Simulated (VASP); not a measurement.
Here is a VASP 6.6.1 calculation.

Contents of INCAR:

```
SYSTEM = CsLiCr2Te2S3
PREC = Accurate ; ENCUT = 520
EDIFF = 1E-7 ; ISMEAR = -1
SIGMA = 0.05 ; LREAL = .FALSE.
LASPH = .TRUE. ; NELM = 150
ALGO = Normal ; ISIF = 2
LWAVE = .FALSE. ; LCHARG = .FALSE.
ISPIN = 2 ; MAGMOM = 0 0 3 3 0 0 0 0 0
LORBIT = 11 ; LMAXMIX = 4
GGA = PE ; IVDW = 12
NBANDS = 47
```

The input KPOINTS:

```
Automatic mesh
0
G
  6 6 1
  0 0 0
```

Contents of POSCAR:

```
CsLiCr2Te2S3
1.0
    3.5746539268      0.0000000000      0.0000000000
   -1.7873269634      3.0957411104      0.0000000000
    0.0000000000      0.0000000000     18.0002157252
Cs Li Cr Te S
1 1 2 2 3
Direct
    0.0000000000      0.0000000000      0.3864073841
    0.6666666667      0.3333333333      0.0158629157
    0.0000000000      0.0000000000      0.8538727428
    0.3333333333      0.6666666667      0.1709778024
    0.3333333333      0.6666666667      0.5589196876
    0.6666666667      0.3333333333      0.7526086470
    0.0000000000      0.0000000000      0.0990853425
    0.3333333333      0.6666666667      0.9220863139
    0.6666666667      0.3333333333      0.2401891639
```

Potentials or basis: VASP PAW PBE potentials, release 64 (Cs_sv, Li_sv, Cr_pv, Te, S).

Launch:

```bash
$ cat potpaw_PBE.64/Cs_sv/POTCAR potpaw_PBE.64/Li_sv/POTCAR potpaw_PBE.64/Cr_pv/POTCAR potpaw_PBE.64/Te/POTCAR potpaw_PBE.64/S/POTCAR > POTCAR
$ mpirun -np 1 vasp_std > vasp.out
```

**Question.** Predict the site moments.

**Answer.** Cs +0.00; Li -0.00; Cr +2.84, +2.92; Te +0.03, -0.14; S -0.05, -0.07 (each value once) μB.

**Question.** Predict the largest force.

**Answer.** 0.028 eV/Å.

Forces in eV/Å, atoms in the order of the input:
```
Cs   0.000  0.000  0.009
Li   0.000  0.000  0.022
Cr   0.000  0.000  0.001
Cr   0.000  0.000 -0.007
Te   0.000  0.000  0.016
Te   0.000  0.000 -0.028
S    0.000  0.000 -0.009
S    0.000  0.000  0.022
S    0.000  0.000 -0.027
```

Caveat: three body term missing; the run started ferromagnetic, and an antiferromagnetic order may lie lower in energy.

The PBE+D3(BJ) single point behind this (9 atoms in its input) took 4.6 min on one MPI rank of Intel Xeon Platinum 8488C (Sapphire Rapids). The host was shared, so the time is rough.
